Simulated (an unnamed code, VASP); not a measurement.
**Two plane-wave programs on WC**

```
CELL_PARAMETERS angstrom
2.92797 0.00000 0.00000
-1.46399 2.53570 0.00000
0.00000 0.00000 2.86540
ATOMIC_POSITIONS crystal
W 0.00000 0.00000 0.00000
C 0.66667 0.33333 0.50000
```

Alike in both runs: task single point; functional PBE; k mesh 11 × 11 × 10; occupations gaussian, width 0.2094 eV; non-collinear spin, spin-orbit coupling.

|  | VASP | unnamed code |
| --- | --- | --- |
| version | VASP 6.6.1 | unnamed code |
| potentials or method | VASP PAW PBE potentials, release 64 (W_sv, C) | PAW plane waves |
| plane-wave cutoff (eV) | 520 | 420 |
| valence electrons in the cell | 18 | 18 |

The unnamed code gave:

| Item | Value |
| --- | --- |
| pressure (GPa) | -4.5 |
| traceless stress, the component that is largest in VASP (GPa) | -2.65 |
| net moment per atom (μB) | 0.00 |

Problem. Estimate VASP's values.

Solution. Pressure (GPa): -2.5; traceless stress, the component that is largest in VASP (GPa): -2.58; net moment per atom (μB): 0.00.

The unnamed code's warnings: seeded moment not kept, stress scf threshold loose, structure snapped to symmetry.
